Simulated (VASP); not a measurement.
# Zr2N: single point with PBEsol

Crystal: Zr2N.

```
Zr N
1.0
     4.94044    0.00000    0.00000
     0.00000    4.94044    0.00000
     0.00000    0.00000    3.01081
Zr N
4 2
Cartesian
  1.4636 1.4636 0.0000
  3.4768 3.4768 0.0000
  3.9338 1.0066 1.5054
  1.0066 3.9338 1.5054
  0.0000 0.0000 0.0000
  2.4702 2.4702 1.5054
```

This cell differs from its parent crystal: strain -0.080 along x and y, -0.080 along z.

```yaml
Program: VASP 6.6.1
Task: single point
Functional: PBEsol
Potentials_or_basis: VASP PAW PBE potentials, release 64 (Zr_sv, N)
Cutoff: 520 eV
k_mesh: 10 × 10 × 14
Occupations: gaussian, width 0.15 eV
Spin: no spin polarisation
```

```json
{"Pressure": "77.1 GPa", "Largest force": "0.998 eV/Å", "Band gap on the k mesh": "zero (bands 29 and 30 overlap by 3.12 eV)"}
```

Forces on the atoms (eV/Å):
```
Zr  -0.705 -0.705  0.000
Zr   0.705  0.705  0.000
Zr  -0.705  0.705  0.000
Zr   0.705 -0.705  0.000
N    0.000  0.000  0.000
N    0.000  0.000  0.000
```

Stress tensor (GPa, compression positive):
```
76.32  0.00  0.00
 0.00 76.32  0.00
 0.00  0.00 78.77
```

Levels at points of the mesh, in eV from the Fermi level:
| k point | band 26 | band 27 | band 28 | band 29 | band 30 | band 31 | band 32 | band 33 |
| --- | --- | --- | --- | --- | --- | --- | --- | --- |
| (0.00, 0.00, 0.00) | -2.58 | 0.38 | 0.68 | 1.14 | 1.17 | 1.17 | 1.39 | 1.52 |
| (0.50, 0.00, 0.00) | -2.33 | -1.35 | -1.35 | 1.78 | 1.78 | 1.95 | 1.95 | 2.22 |
| (0.50, 0.50, 0.00) | -1.80 | -1.54 | -1.54 | 1.03 | 1.03 | 1.66 | 1.66 | 1.86 |
| (0.00, 0.00, 0.50) | -1.51 | -1.36 | -1.36 | -1.35 | -1.35 | 2.29 | 2.29 | 3.90 |
| (0.50, 0.00, 0.50) | -2.69 | -0.89 | -0.89 | -0.77 | -0.77 | 1.83 | 1.83 | 4.26 |
| (0.50, 0.50, 0.50) | -2.20 | -1.63 | -1.63 | 0.36 | 0.36 | 1.56 | 1.56 | 3.29 |

It took 4.2 min on 1 thread of AMD EPYC 9R45 (Zen 5), with other jobs on the host, peak memory 0.41 GiB.

Caveat: the cell differs from its parent crystal (strain -0.080 along x and y, -0.080 along z); the cell stands under pressure; the PAW data sets were made with another functional, which shifts forces and pressure a little.
